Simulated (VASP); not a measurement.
Wanted: the native input for a VASP 6.6.1 run.

- Task: single point
- Functional: PBE
- Dispersion: D3(BJ)
- Potentials or basis: VASP PAW PBE potentials, release 64 (Al, As)
- Cutoff: 400 eV
- k mesh: 9 × 9 × 1
- Occupations: gaussian, width 0.05 eV
- Spin: no spin polarisation
- Dipole correction: yes
- Further INCAR settings: ALGO = Normal; EDIFF = 1e-06; NBANDS = 16; NELMDL = -8

The structure of AlAs lies in POSCAR:

```
AlAs
1.0
    4.0381638309      0.0000000000      0.0000000000
   -2.0190819154      3.4971524622      0.0000000000
    0.0000000000      0.0000000000     18.4172773539
Al As
2 2
Direct
    0.3333333333      0.6666666667      0.2692384212
    0.7777777778      0.2222222222      0.5368479371
    0.6666666667      0.3333333333      0.2443357894
    1.1111111111     -0.1111111111      0.5119453053
```

This cell differs from its parent crystal: layers slid over each other.

These files were run (other wordings do the same):

INCAR

```
SYSTEM = AlAs
  PREC = Accurate
  ENCUT = 400
  EDIFF = 1E-6
  ISMEAR = 0
  SIGMA = 0.05
  LREAL = .False.
  LASPH = .True.
  NELM = 120
  ALGO = Normal
  ISIF = 2
  LWAVE = .False.
  LCHARG = .True.
  LDIPOL = .True.
  IDIPOL = 3
  DIPOL = 0.5 0.5 0.391
  GGA = PE
  IVDW = 12
  LELF = .True.
  LVHAR = .True.
  LVACPOTAV = .True.
  NBANDS = 16
  GGA_COMPAT = .False.
  NELMDL = -8
```

KPOINTS

```
regular mesh
0
Gamma
  9 9 1
  0 0 0
```

Potentials or basis: VASP PAW PBE potentials, release 64 (Al, As).

Command:

```console
$ cat potpaw_PBE.64/Al/POTCAR potpaw_PBE.64/As/POTCAR > POTCAR
$ mpirun -np 1 vasp_std > vasp.out
```

It gave:

```json
{
  "Largest force": "0.077 eV/Å",
  "Band gap on the k mesh": "1.01 eV (least direct gap 1.36 eV)",
  "Dispersion energy per atom": "-0.160 eV"
}
```

Caveat: the cell differs from its parent crystal (layers slid over each other).

Wall time 3 min on 1 thread of Intel(R) Xeon(R) Processor (Emerald Rapids), with other jobs on the host, peak memory 0.32 GiB.
